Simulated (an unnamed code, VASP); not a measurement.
ZnAu: VASP beside the unnamed code

Contents of INCAR:

```
SYSTEM = ZnAu
PREC = Accurate
ENCUT = 600
EDIFF = 1E-7
ISMEAR = 0
SIGMA = 0.1
LREAL = .False.
LASPH = .True.
NELM = 60
ALGO = Normal
ISIF = 3
LWAVE = .False.
LCHARG = .False.
GGA = PE
IBRION = 2
NSW = 90
EDIFFG = -0.04
```

The input KPOINTS:

```
regular mesh
0
Gamma
  4 4 4
  0 0 0
```

The input POSCAR:

```
ZnAu
1.0
    4.9353051241      0.0000000000      0.0000000000
    0.0000000000      4.9353051241      0.0000000000
    0.0000000000      0.0000000000      4.9353051241
Zn Au
4 4
Direct
    0.1340000000      0.1340000000      0.1340000000
    0.3660000000      0.8660000000      0.6340000000
    0.6340000000      0.3660000000      0.8660000000
    0.8660000000      0.6340000000      0.3660000000
    0.8445000000      0.8445000000      0.8445000000
    0.6555000000      0.1555000000      0.3445000000
    0.3445000000      0.6555000000      0.1555000000
    0.1555000000      0.3445000000      0.6555000000
```

Input for the unnamed code:

```yaml
crystal:
  lattice:
    - [4.9353051241, 0.0, 0.0]
    - [0.0, 4.9353051241, 0.0]
    - [0.0, 0.0, 4.9353051241]
  atoms:
    - { symbol: Zn, position: [0.134, 0.134, 0.134] }
    - { symbol: Zn, position: [0.366, 0.866, 0.634] }
    - { symbol: Zn, position: [0.634, 0.366, 0.866] }
    - { symbol: Zn, position: [0.866, 0.634, 0.366] }
    - { symbol: Au, position: [0.8445, 0.8445, 0.8445] }
    - { symbol: Au, position: [0.6555, 0.1555, 0.3445] }
    - { symbol: Au, position: [0.3445, 0.6555, 0.1555] }
    - { symbol: Au, position: [0.1555, 0.3445, 0.6555] }
basis:
  ecutwfc: 420
kpoints:
  mp_grid: { grid: [4, 4, 4] }
hamiltonian:
  xc: pbe
scf:
  occupations: { method: gaussian, width: 0.1 }
  lower_state_search: "off"
output:
  forces: true
  stress: true
  eigenvalues: true
relax:
  adjacent_minimum: "off"
  f_tol: 0.04
  max_steps: 70
  cell: { stress_tol: 0.4 }
```

Alike in both runs: task relaxation of cell and atoms; functional PBE; k mesh 4 × 4 × 4; occupations gaussian, width 0.1 eV; no spin polarisation.

|  | VASP | unnamed code |
| --- | --- | --- |
| version | VASP 6.6.1 | unnamed code |
| potentials or method | VASP PAW PBE potentials, release 64 (Zn, Au) | scalar-relativistic, plane waves, PAW |
| plane-wave cutoff (eV) | 600 | 420 |
| valence electrons in the cell | 92 | 124 |

|  | VASP | unnamed code | unnamed code less VASP |
| --- | --- | --- | --- |
| gap on the k mesh at the Fermi level, each at its own relaxed structure (eV) | none | none | - |
| relaxed volume (Å³/atom) | 16.42 | 16.42 | -0.001 |
| relaxed length of the cell vector where the two differ most in proportion (Å) | 5.084 | 5.083 | -0.0001 |

A gap of «none» marks a metal or a gap that the smearing closes. VASP's potentials hold 92 valence electrons a cell and the unnamed code's 124, so a difference there can come from the potentials and not from the codes.

Spin-orbit coupling is off throughout.

Time and hardware:

- unnamed code: 36 s of wall time on 1 thread of an Intel Xeon 6975P-C (Granite Rapids), started by `dft run input.yaml --threads 1 --pin off --max-ram 2560MiB --backend cpu --events-out ev --progress --plain --runs-dir out`.

Each time is that of a single run on a shared host, so it is rough. The unnamed code's time covers its whole relaxation, of 5 steps. The unnamed code was a development build.
